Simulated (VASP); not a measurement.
# SrLuI5 (P1) in VASP: single point with PBEsol

Aim: the single point of SrLuI5 with PBEsol.

Program: VASP 6.6.1. These are calculated values, not measurements. Logs are shortened: lines on timing, memory, paths and dates and some standing lists are left out, and cuts for length are marked.

### 1 The cell of the first run

The typed cell holds 7 atoms: a = 4.520 Å, b = 5.716 Å, c = 10.615 Å, α = 81.11°, β = 89.99°, γ = 90.01°.

### 2 Single point, PBEsol

File INCAR:

```
PREC = Accurate
ENCUT = 520
EDIFF = 1E-7
ISMEAR = -1
SIGMA = 0.05
LREAL = F
LASPH = T
NELM = 80
ALGO = Normal
ISIF = 2
LWAVE = F
LCHARG = F
GGA = PS
NBANDS = 44
```

File KPOINTS:

```
Automatic mesh
0
Gamma
  4 4 2
```

File POSCAR:

```
SrLuI5
1.0
    4.5202874401      0.0034261735      0.0019429304
   -0.0054386239      5.6973257893      0.4582108878
   -0.0025013056      0.7941389769     10.5854660915
Sr Lu I
1 1 5
Direct
    0.5007195945      0.5865168122      0.0384831681
    0.0003972716     -0.1547234409      0.5197080883
    0.0005889179      0.6148043261      0.2537152830
    0.0004034691      0.3415142185      0.6057522527
    0.5005402590      0.0625614354      0.3664615117
    0.5002688337     -0.1868619692      0.7271879852
    0.0006502814      0.2065960684     -0.0176363040
```

Potentials or basis: VASP PAW PBE potentials, release 64 (Sr_sv, Lu, I).

Command:

```console
> cat potpaw_PBE.64/Sr_sv/POTCAR potpaw_PBE.64/Lu/POTCAR potpaw_PBE.64/I/POTCAR > POTCAR
> mpirun -np 1 vasp_std > vasp.out
```

OUTCAR:

```text
PREC = Accurate
   ENCUT = 520
   EDIFF = 1E-7
   ISMEAR = -1
   LREAL = F
   LASPH = T
   NELM = 80
   ISIF = 2
   GGA = PS

 ion  position               nearest neighbor table
   1  0.501  0.587  0.038-   3 3.24   3 3.24   7 3.25   7 3.25   6 3.36   7 4.17   7 4.17   5 4.23

   2  0.000  0.845  0.520-   4 2.88   5 2.94   5 2.94   4 3.11   6 3.14   6 3.14   3 3.30
   3  0.001  0.615  0.254-   1 3.24   1 3.24   2 3.30
   4  0.000  0.342  0.606-   2 2.88   2 3.11
   5  0.501  0.063  0.366-   2 2.94   2 2.94   1 4.23
   6  0.500  0.813  0.727-   2 3.14   2 3.14   1 3.36
   7  0.001  0.207  0.982-   1 3.25   1 3.25   1 4.17   1 4.17

  LATTYP: Found a triclinic cell.
 ALAT       =     7.2865749369
 B/A-ratio  =     0.6203585629
 C/A-ratio  =     2.2999673940
 COS(alpha) =     0.0000479621
 COS(beta)  =     0.6118624810
 COS(gamma) =     0.6202318424

  Lattice vectors:

 A1 = (  -4.5148488162,  -5.7007519628,  -0.4601538182)
 A2 = (  -4.5202874401,  -0.0034261735,  -0.0019429304)
 A3 = (   0.0133785534, -12.1887905555, -11.5018878671)

Analysis of symmetry for initial positions (statically):
=====================================================================
 Subroutine PRICEL returns:
 Original cell was already a primitive cell.

 Routine SETGRP: Setting up the symmetry group for a
 triclinic supercell.

 Subroutine GETGRP returns: Found  1 space group operations
 (whereof  1 operations were pure point group operations)
 out of a pool of  2 trial point group operations.

The static configuration has the point symmetry C_1 .

Analysis of symmetry for dynamics (positions and initial velocities):
=====================================================================
 Subroutine PRICEL returns:
 Original cell was already a primitive cell.

 Routine SETGRP: Setting up the symmetry group for a
 triclinic supercell.

 Subroutine GETGRP returns: Found  1 space group operations
 (whereof  1 operations were pure point group operations)
 out of a pool of  2 trial point group operations.

The dynamic configuration has the point symmetry C_1 .

 Subroutine INISYM returns: Found  1 space group operations
 (whereof  1 operations are pure point group operations),
 and found     1 'primitive' translations

----------------------------------------------------------------------------------------

                                     Primitive cell

  volume of cell :     270.9687

  direct lattice vectors                    reciprocal lattice vectors
     4.520287440  0.003426173  0.001942930     0.221224696  0.000208232  0.000036653
    -0.005438624  5.697325789  0.458210888    -0.000128150  0.176586286 -0.013247822
    -0.002501306  0.794138977 10.585466092    -0.000035058 -0.007643892  0.095042601

  length of vectors
     4.520289156  5.715724621 10.615213391     0.221224797  0.177082573  0.095349495

  position of ions in fractional coordinates (direct lattice)
     0.500719594  0.586516812  0.038483168
     0.000397272  0.845276559  0.519708088
     0.000588918  0.614804326  0.253715283
     0.000403469  0.341514219  0.605752253
     0.500540259  0.062561435  0.366461512
     0.500268834  0.813138031  0.727187985
     0.000650281  0.206596068  0.982363696

  ion indices of the primitive-cell ions
   primitive index   ion index
                 1           1
                 2           2
                 3           3
                 4           4
                 5           5
                 6           6
                 7           7

----------------------------------------------------------------------------------------

 KPOINTS: Automatic mesh

Automatic generation of k-mesh.
 Grid dimensions read from file:
 generate k-points for:    4    4    2

 Generating k-lattice:

  Cartesian coordinates                     Fractional coordinates (reciprocal lattice)
     0.055306174  0.000052058  0.000009163     0.250000000 -0.000000000  0.000000000
    -0.000032038  0.044146571 -0.003311956     0.000000000  0.250000000  0.000000000
    -0.000017529 -0.003821946  0.047521300    -0.000000000  0.000000000  0.500000000

  Length of vectors
     0.055306199  0.044270643  0.047674748

  Shift w.r.t. Gamma in fractional coordinates (k-lattice)
     0.000000000  0.000000000  0.000000000

 Subroutine IBZKPT returns following result:
 ===========================================

 Found     20 irreducible k-points:

 Following reciprocal coordinates:
            Coordinates               Weight
  0.000000  0.000000  0.000000      1.000000
  0.250000 -0.000000  0.000000      2.000000
  0.500000 -0.000000  0.000000      1.000000
 -0.000000  0.250000  0.000000      2.000000
  0.250000  0.250000  0.000000      2.000000
  0.500000  0.250000  0.000000      2.000000
[... 12 lines left out ...]
  0.250000  0.500000  0.500000      2.000000
  0.500000  0.500000  0.500000      1.000000
   k-points           NKPTS =     20   k-points in BZ     NKDIM =     20   number of bands    NBANDS=     44
   number of dos      NEDOS =    301   number of ions     NIONS =      7
   total plane-waves  NPLWV = 138240
   dimension x,y,z NGX =    36 NGY =   48 NGZ =   80
   dimension x,y,z NGXF=    72 NGYF=   96 NGZF=  160
   ions per type =               1   1   5
   NGX,Y,Z   is equivalent  to a cutoff of  13.24, 13.96, 12.53 a.u.
   NGXF,Y,Z  is equivalent  to a cutoff of  26.48, 27.92, 25.06 a.u.
 SYSTEM =  unknown system
   PREC   = accura    normal or accurate (medium, high low for compatibility)
   ISTART =      0    job   : 0-new  1-cont  2-samecut
   ICHARG =      2    charge: 1-file 2-atom 10-const
   ISPIN  =      1    spin polarized calculation?
   LNONCOLLINEAR =      F non collinear calculations
   LSORBIT =      F    spin-orbit coupling
   LASPH  =      T    aspherical Exc in radial PAW
   ENCUT  =  520.0 eV  38.22 Ry    6.18 a.u.   8.40 10.63 19.74*2*pi/ulx,y,z
   NELM   =     80;   NELMIN=  2; NELMDL= -5     # of ELM steps
   EDIFF  = 0.1E-06   stopping-criterion for ELM
   LREAL  =      F    real-space projection
   EDIFFG = 0.1E-05   stopping-criterion for IOM
   NSW    =      0    number of steps for IOM
   IBRION =     -1    ionic relax: 0-MD 1-quasi-New 2-CG
   NFREE  =      0    steps in history (QN), initial steepest desc. (CG)
   ISIF   =      2    stress and relaxation
   ISYM   =      2    0-nonsym 1-usesym 2-fastsym
   POTIM  = 0.5000    time-step for ionic-motion
   TEBEG  =    0.0;   TEEND  =   0.0 temperature during run
   PSTRESS=    0.0 pullay stress
   NELECT =      70.0000    total number of electrons
   NUPDOWN=      -1.0000    fix difference up-down
   EMIN   =  10.00;   EMAX   =-10.00  energy-range for DOS
   EFERMI =   0.00;   METHOD = LEGACY
   ISMEAR =    -1;   SIGMA  =   0.05  broadening in eV -4-tet -1-fermi 0-gaus
   EFERMI_NEDOS =   21; number of points for ismear=-14 and -15
   IALGO  =     38    algorithm
   IMIX   =      4    mixing-type and parameters
     AMIX     =   0.40;   BMIX     =  1.00
     AMIX_MAG =   1.60;   BMIX_MAG =  1.00
  volume/ion in A,a.u.               =      38.71       261.23
  Fermi-wavevector in a.u.,A,eV,Ry     =   1.042640  1.970304 14.790875  1.087099
  Thomas-Fermi vector in A             =   2.177314
   LORBIT       =      0    0 simple, 1 ext, 2 COOP (PROOUT), +10 PAW based schemes
   GGA     = PS    functional components
   LHFCALC =     F    Hartree Fock is set to
   AEXX    =    0.0000 exact exchange contribution
   IVDW    =     0    specifies the selected vdW correction
   LEPSILON=     F    determine dielectric tensor
   LRPA    =     F    only Hartree local field effects (RPA)
 non-spin polarized calculation
  energy-cutoff  :      520.00
  volume of cell :      270.97
 maximum number of plane-waves:      7318
 NGX is ok and might be reduce to    36

 number of electron      69.9999994 magnetization

 Free energy of the ion-electron system (eV)
  ---------------------------------------------------
  ext. energy  EPLUGINS =         0.00000000
  ---------------------------------------------------
  free energy    TOTEN  =       -24.76230731 eV

  energy without entropy =      -24.76230731  energy(sigma->0) =      -24.76230731

 E-fermi :   3.6061     XC(G=0):  -8.5745

 val. band max:        2.5918351231   @ k =   0.0000   0.0000   0.0000
 cond. band min:       4.5627830259   @ k =   0.0000   0.0000   0.0000
 fundamental gap:      1.9709479028
 Fermi energy:         3.6060958155

 k-point     1 :       0.0000    0.0000    0.0000
  band No.  band energies     occupation
      1     -53.7913      2.00000
      2     -32.4654      2.00000
      3     -24.4646      2.00000
      4     -24.4483      2.00000
      5     -24.4079      2.00000
      6     -14.5223      2.00000
[... 36 lines left out ...]
     43       6.8663      0.00000
     44       7.2268      0.00000

 k-point     2 :       0.2500   -0.0000    0.0000
  band No.  band energies     occupation
      1     -53.7912      2.00000
      2     -32.4641      2.00000
      3     -24.4627      2.00000
      4     -24.4593      2.00000
      5     -24.4068      2.00000
      6     -14.5246      2.00000
[... 36 lines left out ...]
     43       7.1533      0.00000
     44       7.5219      0.00000

 k-point     3 :       0.5000   -0.0000    0.0000
  band No.  band energies     occupation
      1     -53.7911      2.00000
      2     -32.4627      2.00000
      3     -24.4706      2.00000
      4     -24.4603      2.00000
      5     -24.4057      2.00000
      6     -14.5656      2.00000
[... 788 lines left out ...]
     43       7.2440      0.00000
     44       7.5777      0.00000

 k-point    20 :       0.5000    0.5000    0.5000
  band No.  band energies     occupation
      1     -53.7911      2.00000
      2     -32.4627      2.00000
      3     -24.4705      2.00000
      4     -24.4603      2.00000
      5     -24.4086      2.00000
      6     -14.5610      2.00000
[... 36 lines left out ...]
     43       7.1523      0.00000
     44       7.6913      0.00000

------------------------ aborting loop because EDIFF is reached ----------------------------------------

  FORCE on cell =-STRESS in cart. coord.  units (eV):
  Direction    XX          YY          ZZ          XY          YZ          ZX
  --------------------------------------------------------------------------------------
  -------------------------------------------------------------------------------------
  Total        0.1690366      0.1436167      0.1577290      0.0026020      0.0003204      0.0012659
  in kB        0.9994759      0.8491735      0.9326166      0.0153852      0.0018943      0.0074849
  external PRESSURE =       0.9270887 kB  Pullay stress =       0.0000000 kB

 VOLUME and BASIS-vectors are now :
 -----------------------------------------------------------------------------
  energy-cutoff  :      520.00
  volume of cell :      270.97
      direct lattice vectors                 reciprocal lattice vectors
     4.520287440  0.003426173  0.001942930     0.221224696  0.000208232  0.000036653
    -0.005438624  5.697325789  0.458210888    -0.000128150  0.176586286 -0.013247822
    -0.002501306  0.794138977 10.585466092    -0.000035058 -0.007643892  0.095042601

 POSITION                                       TOTAL-FORCE (eV/Angst)
 -----------------------------------------------------------------------------------
      2.26011      3.37385      0.67708        -0.000263      0.010649     -0.006318
     -0.00410      5.22854      5.88867         0.000093     -0.002734     -0.001550
     -0.00132      3.70423      2.96741        -0.000062      0.001544      0.008724
     -0.00155      2.42677      6.56866         0.000036     -0.006745      0.008880
      2.26133      0.64917      3.90880        -0.000186      0.011371     -0.014896
      2.25512      5.21191      8.07118         0.000588      0.001560      0.011582
     -0.00064      1.95718     10.49344        -0.000206     -0.015645     -0.006422
 -----------------------------------------------------------------------------------
    total drift:                               -0.000035      0.000077      0.000097

  FREE ENERGIE OF THE ION-ELECTRON SYSTEM (eV)
  ---------------------------------------------------
  free  energy   TOTEN  =       -24.7623073113 eV

  energy  without entropy=      -24.7623073106  energy(sigma->0) =      -24.76230731
```

Wall time 2.9 min (1 thread of Intel Xeon 6975P-C (Granite Rapids), shared host); peak memory 0.5 GiB.

What came out:

```
Free energy            : -24.7623 eV
Pressure               : 0.1 GPa
Largest force          : 0.019 eV/Å
Band gap on the k mesh : 1.97 eV
```

Forces on the atoms (eV/Å):
```
Sr   0.000  0.011 -0.006
Lu   0.000 -0.003 -0.002
I    0.000  0.002  0.009
I    0.000 -0.007  0.009
I    0.000  0.011 -0.015
I    0.001  0.002  0.012
I    0.000 -0.016 -0.006
```

Caveat: the PAW data sets were made with another functional, which shifts forces and pressure a little; spin-orbit coupling is left out, which moves the levels of the heavy elements. A k mesh can miss the band edges.
